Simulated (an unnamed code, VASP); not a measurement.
**Two plane-wave programs on MoSeS**

Contents of INCAR:

```
SYSTEM = MoSeS
PREC = Accurate
ENCUT = 400
EDIFF = 1E-6
ISMEAR = 0
SIGMA = 0.02
LREAL = .FALSE.
LASPH = .TRUE.
NELM = 120
ALGO = Normal
ISIF = 2
LWAVE = .FALSE.
LCHARG = .FALSE.
LDIPOL = .TRUE.
IDIPOL = 3
DIPOL = 0.5 0.5 0.501
GGA = PE
NBANDS = 20
GGA_COMPAT = .FALSE.
NELMDL = -8
```

Contents of KPOINTS:

```
regular mesh
0
G
  6 6 1
  0 0 0
```

POSCAR

```
MoSeS
1.0
    3.2512252150      0.0000000000      0.0000000000
   -1.6256126070      2.8156436300      0.0000000000
    0.0000000000      0.0000000000     26.4637467560
Mo Se S
1 1 1
Direct
    0.0000000000      0.0000000000      0.5033200088
    0.3333333333      0.6666666667      0.4389377210
    0.3333333333      0.6666666667      0.5610622790
```

Input for the unnamed code:

```yaml
crystal:
  lattice:
    - [3.251225215, 0.0, 0.0]
    - [-1.625612607, 2.81564363, 0.0]
    - [0.0, 0.0, 26.463746756]
  atoms:
    - { symbol: Mo, position: [0.0, 0.0, 0.5033200088] }
    - { symbol: Se, position: [0.3333333333, 0.6666666667, 0.438937721] }
    - { symbol: S, position: [0.3333333333, 0.6666666667, 0.561062279] }
  periodic: [true, true, false]
basis:
  ecutwfc: 420
kpoints:
  mp_grid: { grid: [6, 6, 1] }
  band_path:
    path:
      - [0.0, 0.0, 0.0]
      - [0.013443708, 0.0, 0.0]
      - [0.486556292, 0.0, 0.0]
      - [0.055555556, 0.0, 0.0]
      - [0.111111111, 0.0, 0.0]
      - [0.166666667, 0.0, 0.0]
      - [0.222222222, 0.0, 0.0]
      - [0.277777778, 0.0, 0.0]
      - [0.333333333, 0.0, 0.0]
      - [0.388888889, 0.0, 0.0]
      - [0.444444444, 0.0, 0.0]
      - [0.5, 0.0, 0.0]
      - [0.492238272, 0.015523457, 0.0]
      - [0.341095062, 0.317809876, 0.0]
      - [0.481481481, 0.037037037, 0.0]
      - [0.462962963, 0.074074074, 0.0]
      - [0.444444444, 0.111111111, 0.0]
      - [0.425925926, 0.148148148, 0.0]
      - [0.407407407, 0.185185185, 0.0]
      - [0.388888889, 0.222222222, 0.0]
      - [0.37037037, 0.259259259, 0.0]
      - [0.351851852, 0.296296296, 0.0]
      - [0.333333333, 0.333333333, 0.0]
      - [0.325571605, 0.325571605, 0.0]
      - [0.007761728, 0.007761728, 0.0]
      - [0.296296296, 0.296296296, 0.0]
      - [0.259259259, 0.259259259, 0.0]
      - [0.222222222, 0.222222222, 0.0]
      - [0.185185185, 0.185185185, 0.0]
      - [0.148148148, 0.148148148, 0.0]
      - [0.111111111, 0.111111111, 0.0]
      - [0.074074074, 0.074074074, 0.0]
      - [0.037037037, 0.037037037, 0.0]
    npoints: 1
scf:
  occupations: { method: gaussian, width: 0.02 }
  n_extra_bands: 6
hamiltonian:
  xc: pbe
  pseudopotentials: { kind: paw, paw: { folder: soft_1 } }
output:
  eigenvalues: true
  forces: true
  stress: true
```

Alike in both runs: task single point; functional PBE; k mesh 6 × 6 × 1; occupations gaussian, width 0.02 eV; no spin polarisation.

|  | VASP | unnamed code |
| --- | --- | --- |
| version | VASP 6.6.1 | unnamed code |
| potentials or method | VASP PAW PBE potentials, release 64 (Mo_sv, Se, S), cutoff 400 eV | plane-wave PAW, scalar-relativistic |
| valence electrons in the cell | 26 | 36 |

|  | VASP | unnamed code | unnamed code less VASP |
| --- | --- | --- | --- |
| gap on the k mesh at the Fermi level (eV) | 1.56 | 1.56 | -0.007 |
| rms of the force components (eV/Å) | 0.021 | 0.002 | -0.0191 |

Atom by atom the forces differ by 0.019 eV/Å (rms over components). VASP's potentials hold 26 valence electrons a cell and the unnamed code's 36, so a difference there can come from the potentials and not from the codes. The unnamed code's warnings: slab cell height set.

Cost of the runs:

- unnamed code: 1 s of wall time on 8 threads of an AMD EPYC 9R45 (Zen 5), started by `dft run input.yaml --threads 8 --pin off --max-ram 22528MiB --backend cpu --events-out ev --progress --plain --runs-dir out`.

Each time is that of a single run on a host shared with other jobs, which can slow it. A time includes anything else that the run computed. The unnamed code was a development build.
